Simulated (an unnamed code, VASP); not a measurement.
**One calculation of BAs, two programs**

```xyz
2
Lattice="3.3031 0.0000 0.0000 -1.6515 2.8606 0.0000 0.0000 0.0000 21.5600" Properties=species:S:1:pos:R:3 pbc="T T T"
B     0.0000    1.9070   14.0859
As    0.0000    0.0000   14.0277
```

Alike in both runs: task single point; functional HSE06; k mesh 6 × 6 × 1; occupations gaussian, width 0.04 eV; no spin polarisation.

|  | VASP | unnamed code |
| --- | --- | --- |
| version | VASP 6.6.1 | unnamed code |
| potentials or method | VASP PAW PBE potentials, release 64 (B, As), cutoff 420 eV | scalar-relativistic, plane waves, PAW |
| valence electrons in the cell | 8 | 18 |

|  | VASP | unnamed code | unnamed code less VASP |
| --- | --- | --- | --- |
| gap on the k mesh at the Fermi level (eV) | 1.11 | 1.10 | -0.002 |
| least direct gap on the mesh (eV) | 1.11 | 1.10 | -0.002 |

The functional is the same, so the differences come from potentials, cutoffs and numerics. VASP's potentials hold 8 valence electrons a cell and the unnamed code's 18, so a difference there can come from the potentials and not from the codes. The unnamed code's warnings: xc potential rough in thin density.

Run times:

|  | VASP | unnamed code |
| --- | --- | --- |
| wall time | not given | 32 s |
| run on | 1 core | 2 threads |
| processor | Intel Xeon 8259CL | Arm Neoverse V1 |
| launch command | `mpirun -np 1 vasp_std > vasp.out` | `dft run input.yaml --threads 2 --pin off --max-ram 5120MiB --backend cpu --events-out ev --progress --plain --runs-dir out` |

Each time is that of a single run on a shared host, so it is rough. A run may also have computed things that aren't shown. The unnamed code was a development build.
